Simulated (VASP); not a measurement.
# Ba2S (CdCl2 type): relaxation of shape and atoms at fixed volume with PBEsol

Crystal: Ba2S (CdCl2 type).

```
S Ba
1.0
     1.84382   -1.06453    6.48152
     0.00000    2.12906    6.48152
    -1.84382   -1.06453    6.48152
S Ba
1 2
Direct
  0.00000 0.00000 0.00000
  0.25579 0.25579 0.25579
  0.74421 0.74421 0.74421
```

```yaml
Program: VASP 6.6.1
Task: relaxation of shape and atoms at fixed volume
Functional: PBEsol
Potentials_or_basis: VASP PAW PBE potentials, release 64 (S, Ba_sv)
Cutoff: 600 eV
k_mesh: 9 × 9 × 9
Occupations: fermi-dirac, width 0.05 eV
Spin: no spin polarisation
Dipole_correction: no
Further_INCAR_settings: ALGO = Normal; EDIFF = 1e-06; IBRION = 2; EDIFFG = -0.005; NSW = 50; ISIF = 4
```

```json
{"Energy gained by relaxing": "613.8 meV/atom", "Ionic steps": "11", "Pressure after relaxing": "16.7 GPa", "Band gap on the k mesh": "zero (bands 13 and 14 overlap by 0.76 eV)"}
```

The path:
```csv
step,energy change (eV),largest force (eV/Å),pressure (GPa),volume (Å³)
1,0.0000,4.5614,35.28,76.33
2,-1.3507,1.6558,22.77,76.33
3,-1.6223,0.4665,16.25,76.33
4,-1.6385,0.1245,14.79,76.33
5,-1.7759,0.0631,15.28,76.33
6,-1.8357,0.1722,16.12,76.33
7,-1.8367,0.2133,16.24,76.33
8,-1.8408,0.0154,16.54,76.33
9,-1.8409,0.0129,16.58,76.33
10,-1.8412,0.0090,16.63,76.33
11,-1.8414,0.0017,16.71,76.33
```

Final structure:
```yaml
crystal:
  lattice:
    - [1.93056, -1.11461, 5.91220]
    - [0.00000, 2.22922, 5.91220]
    - [-1.93056, -1.11461, 5.91220]
  atoms:
    - { symbol: S, position: [0.00000, 0.00000, 0.00000] }
    - { symbol: Ba, position: [0.23313, 0.23313, 0.23313] }
    - { symbol: Ba, position: [0.76687, 0.76687, 0.76687] }
```

Levels at points of the mesh, in eV from the Fermi level:
```csv
k point,band 11,band 12,band 13,band 14,band 15,band 16
"(0.00, 0.00, 0.00)",-3.41,-3.41,-0.36,0.79,0.93,0.93
```

Wall time 20 min on 1 thread of Intel(R) Xeon(R) 6975P-C (Granite Rapids) (shared host), peak memory 0.57 GiB.

Caveat: the PAW data sets were made with another functional, which shifts forces and pressure a little; spin-orbit coupling is left out, which moves the levels of the heavy elements.
